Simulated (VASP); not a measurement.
Here is a VASP 6.6.1 calculation.

File INCAR:

```
SYSTEM = Ti3Al3Cu2
PREC = Accurate
ENCUT = 520
EDIFF = 1E-6
ISMEAR = 0
SIGMA = 0.1
LREAL = .False.
LASPH = .True.
NELM = 150
ALGO = Fast
ISIF = 2
LWAVE = .False.
LCHARG = .False.
ISPIN = 2
MAGMOM = 0.62 0 0 0 0 0 0 0
LORBIT = 11
LMAXMIX = 4
GGA = PE
NBANDS = 48
```

KPOINTS

```
regular mesh
0
Gamma
  12 12 2
  0 0 0
```

Contents of POSCAR:

```
Ti3Al3Cu2
1.0
    2.9172089529      0.0000000000      0.0000000000
    0.0000000000      2.9172089529      0.0000000000
    0.0000000000      0.0000000000     14.9880148877
Ti Al Cu
3 3 2
Direct
    0.0000000000      0.0000000000      0.5000000000
    0.5000000000      0.5000000000      0.8643335862
    0.5000000000      0.5000000000      0.1356664138
    0.0000000000      0.0000000000      0.2709739045
    0.0000000000      0.0000000000      0.7290260955
    0.0000000000      0.0000000000      0.0000000000
    0.5000000000      0.5000000000      0.6219492219
    0.5000000000      0.5000000000      0.3780507781
```

Potentials or basis: VASP PAW PBE potentials, release 64 (Ti_sv, Al, Cu).

Launch:

```sh
$ cat potpaw_PBE.64/Ti_sv/POTCAR potpaw_PBE.64/Al/POTCAR potpaw_PBE.64/Cu/POTCAR > POTCAR
$ mpirun -np 1 vasp_std > vasp.out
```

**Question.** Estimate the pressure.

**Answer.** -6.1 GPa.

**Question.** Estimate the net moment.

**Answer.** 0.77 μB per cell.

**Question.** Estimate the site moments.

**Answer.** Ti +0.60, -0.00 (each value once); Al -0.00; Cu +0.02 μB.

**Question.** What does it give for the largest force?

**Answer.** 0.026 eV/Å.

Forces in eV/Å, atoms in the order of the input:
```
Ti   0.000  0.000  0.000
Ti   0.000  0.000  0.005
Ti   0.000  0.000 -0.005
Al   0.000  0.000 -0.026
Al   0.000  0.000  0.026
Al   0.000  0.000  0.000
Cu   0.000  0.000 -0.010
Cu   0.000  0.000  0.010
```

Caveat: the cell stands under tension; a moment this small can come from the mesh or the smearing.

The PBE single point behind this (8 atoms in its input) needed 38 min of wall time on one MPI rank of virtual AMD Turin. The host was shared with other jobs.
